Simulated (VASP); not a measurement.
## TiO2: single point with PBE

Crystal: TiO2.

```xyz
12
Lattice="5.3726 0.0000 0.0000 0.0000 5.3726 0.0000 -2.5388 0.0000 4.8496" Properties=species:S:1:pos:R:3 pbc="T T T"
Ti    2.0516    1.9839    1.2124
Ti    0.7821    3.3887    3.6372
Ti   -0.6347    4.6701    1.2124
Ti   -1.9041    0.7024    3.6372
O    -0.5614    4.7332    3.2129
O     3.3951    0.6394    1.6366
O     2.1257    4.7332    4.0614
O     0.7080    0.6394    0.7881
O     2.1249    2.0469    3.2129
O     0.7089    3.3257    1.6366
O    -0.5606    2.0469    4.0614
O     3.3943    3.3257    0.7881
```

This cell differs from its parent crystal: shear of c along a, cell held: +3.0 %, then relaxed in part.

```yaml
Program: VASP 6.6.1
Task: single point
Functional: PBE
Potentials_or_basis: VASP PAW PBE potentials, release 64 (Ti_sv, O)
Cutoff: 520 eV
k_mesh: 6 × 6 × 6
Occupations: gaussian, width 0.02 eV
Spin: no spin polarisation
Dipole_correction: no
Further_INCAR_settings: ALGO = Normal; EDIFF = 1e-06; NBANDS = 60
```

```yaml
Pressure: 0.6 GPa
Largest_force: 0.019 eV/Å
Band_gap_on_the_k_mesh: 2.11 eV
```

Forces in eV/Å, atoms in the order of the input:
```
Ti   0.000 -0.011  0.000
Ti   0.000  0.011  0.000
Ti   0.000 -0.011  0.000
Ti   0.000  0.011  0.000
O    0.004 -0.003  0.018
O   -0.004  0.003 -0.018
O   -0.004 -0.003 -0.018
O    0.004  0.003  0.018
O    0.004 -0.003  0.018
O   -0.004  0.003 -0.018
O   -0.004 -0.003 -0.018
O    0.004  0.003  0.018
```

Stress tensor (GPa, compression positive):
```
 0.50  0.00 -1.46
 0.00  0.56  0.00
-1.46  0.00  0.76
```

Levels at points of the mesh, in eV from the valence-band top:
| k point | band 45 | band 46 | band 47 | band 48 | band 49 | band 50 | band 51 | band 52 |
| --- | --- | --- | --- | --- | --- | --- | --- | --- |
| (0.00, 0.00, 0.00) | -0.43 | -0.42 | -0.06 | -0.05 | 2.11 | 2.76 | 3.15 | 3.25 |
| (0.50, 0.00, 0.00) | -0.67 | -0.67 | -0.21 | -0.21 | 2.84 | 2.84 | 3.19 | 3.19 |
| (0.00, 0.50, 0.00) | -0.57 | -0.57 | -0.20 | -0.20 | 2.87 | 2.87 | 3.03 | 3.03 |
| (0.50, 0.50, 0.00) | -0.85 | -0.85 | -0.65 | -0.65 | 3.19 | 3.19 | 3.45 | 3.45 |
| (0.00, 0.00, 0.50) | -0.11 | -0.11 | -0.06 | -0.06 | 2.43 | 2.43 | 3.21 | 3.21 |
| (0.50, 0.00, 0.50) | -0.73 | -0.73 | -0.25 | -0.25 | 2.93 | 2.93 | 3.20 | 3.20 |
| (0.00, 0.50, 0.50) | -0.39 | -0.39 | -0.39 | -0.39 | 3.03 | 3.03 | 3.03 | 3.03 |
| (0.50, 0.50, 0.50) | -0.86 | -0.86 | -0.63 | -0.63 | 3.16 | 3.16 | 3.46 | 3.46 |

Run time: 7.3 min on 1 thread of AMD EPYC 9R45 (Zen 5), on a shared host, peak memory 0.52 GiB.

Caveat: the cell differs from its parent crystal (shear of c along a, cell held: +3.0 %, then relaxed in part). A k mesh can miss the band edges.
